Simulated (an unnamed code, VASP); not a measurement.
# AgCl: VASP beside the unnamed code

INCAR

```
PREC = Accurate ; ENCUT = 520
EDIFF = 1E-6 ; ISMEAR = -1
SIGMA = 0.03 ; LREAL = False
LASPH = True ; NELM = 60
ALGO = Normal ; ISIF = 2
LWAVE = False ; LCHARG = False
GGA = PS ; NBANDS = 26
```

File KPOINTS:

```
Automatic mesh
0
Gamma
  9 9 8
```

Contents of POSCAR:

```
AgCl
1.0
    1.8709097030     -5.5565952358      0.0000000000
    1.8709097030      5.5565952358      0.0000000000
    0.0000000000      0.0000000000      4.0417584705
Ag Cl
2 2
Direct
    0.3965554000      0.6034446000      0.7500000000
    0.6034446000      0.3965554000      0.2500000000
    0.8654487300      0.1345512700      0.2500000000
    0.1345512700      0.8654487300      0.7500000000
```

Input for the unnamed code:

```yaml
crystal:
  lattice:
    - [1.870909703, -5.5565952358, 0.0]
    - [1.870909703, 5.5565952358, 0.0]
    - [0.0, 0.0, 4.0417584705]
  atoms:
    - { symbol: Ag, position: [0.3965554, 0.6034446, 0.75] }
    - { symbol: Ag, position: [0.6034446, 0.3965554, 0.25] }
    - { symbol: Cl, position: [0.86544873, 0.13455127, 0.25] }
    - { symbol: Cl, position: [0.13455127, 0.86544873, 0.75] }
kpoints:
  mp_grid: { grid: [9, 9, 8] }
  band_path:
    path:
      - [0.0, 0.0, 0.0]
      - [-0.5, 0.5, 0.0]
      - [-0.2783418463, 0.7216581537, 0.0]
      - [0.2783418463, 0.2783418463, 0.0]
      - [0.0, 0.0, 0.0]
      - [0.0, 0.0, 0.5]
      - [0.2783418463, 0.2783418463, 0.5]
      - [-0.2783418463, 0.7216581537, 0.5]
      - [-0.5, 0.5, 0.5]
    npoints: 5
scf:
  occupations: { method: fermi_dirac, width: 0.03 }
hamiltonian:
  xc: pbesol
  pseudopotentials: { kind: all_electron, lapw: { basis_error: 0.001 } }
output:
  forces: true
  stress: true
  eigenvalues: true
```

Change from the starting cell: zz strain of +3 %.

Alike in both runs: task single point; functional PBEsol; k mesh 9 × 9 × 8; occupations fermi-dirac, width 0.03 eV; no spin polarisation.

|  | VASP | unnamed code |
| --- | --- | --- |
| version | VASP 6.6.1 | unnamed code |
| potentials or method | VASP PAW PBE potentials, release 64 (Ag, Cl), cutoff 520 eV | all-electron LAPW, scalar-relativistic |

The unnamed code gave:

```
pressure (GPa)                                                : -4.3
traceless stress, the component that is largest in VASP (GPa) : 0.90
rms of the force components (eV/Å)                            : 0.023
```

Q: Estimate VASP's values.

A: Pressure (GPa): -4.4; traceless stress, the component that is largest in VASP (GPa): 0.93; rms of the force components (eV/Å): 0.024.

VASP's potentials were made for PBE, not for PBEsol. Atom by atom the forces differ by 0.002 eV/Å (rms over components). The unnamed code ran all-electron here, and VASP with PAW potentials.

Time and hardware:

- unnamed code: 98 s of wall time on 1 thread of an Arm Neoverse V2, started by `dft run input.yaml --threads 1 --pin off --max-ram 6144MiB --backend cpu --events-out ev --progress --plain --runs-dir out`.

Each time is that of a single run on a shared host, so it is rough. A run may also have computed things that aren't shown. The unnamed code was a development build.
